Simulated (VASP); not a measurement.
Input of a VASP 6.6.1 run:

File INCAR:

```
SYSTEM = CsSnI3
ALGO = Normal
EDIFF = 1E-6
ENCUT = 520
GGA = PE
ISIF = 2
ISMEAR = 0
LASPH = .TRUE.
LCHARG = .FALSE.
LREAL = .FALSE.
LWAVE = .FALSE.
NBANDS = 30
NELM = 60
PREC = Accurate
SIGMA = 0.05
```

File KPOINTS:

```
k-points
0
G
  6 6 6
  0 0 0
```

POSCAR

```
CsSnI3
1.0
    6.2831703419      0.0000000000      0.0000000000
    0.0000000000      6.2831703419      0.0000000000
    0.0000000000      0.0000000000      6.2831703419
Cs Sn I
1 1 3
Direct
    0.0000000000      0.0000000000      0.0000000000
    0.5000000000      0.5000000000      0.5000000000
    0.0000000000      0.5000000000      0.5000000000
    0.5000000000      0.0000000000      0.5000000000
    0.5000000000      0.5000000000      0.0000000000
```

Potentials or basis: VASP PAW PBE potentials, release 64 (Cs_sv, Sn_d, I).

Command:

```console
$ cat potpaw_PBE.64/Cs_sv/POTCAR potpaw_PBE.64/Sn_d/POTCAR potpaw_PBE.64/I/POTCAR > POTCAR
$ mpirun -np 1 vasp_std > vasp.out
```

Question: What does it give for the pressure?

Answer: 0.0 GPa.

Question: Estimate the band gap on the k mesh.

Answer: 0.47 eV.

Caveat: semilocal functionals underestimate gaps, and a narrow one can read as zero; spin-orbit coupling is left out, which moves the levels of the heavy elements. PBE gaps usually lie below the measured ones, often by a third to a half.

The PBE single point behind this (5 atoms in its input) took 79 s of wall time on one MPI rank of Intel Xeon 6975P-C (Granite Rapids). The host was shared with other jobs.
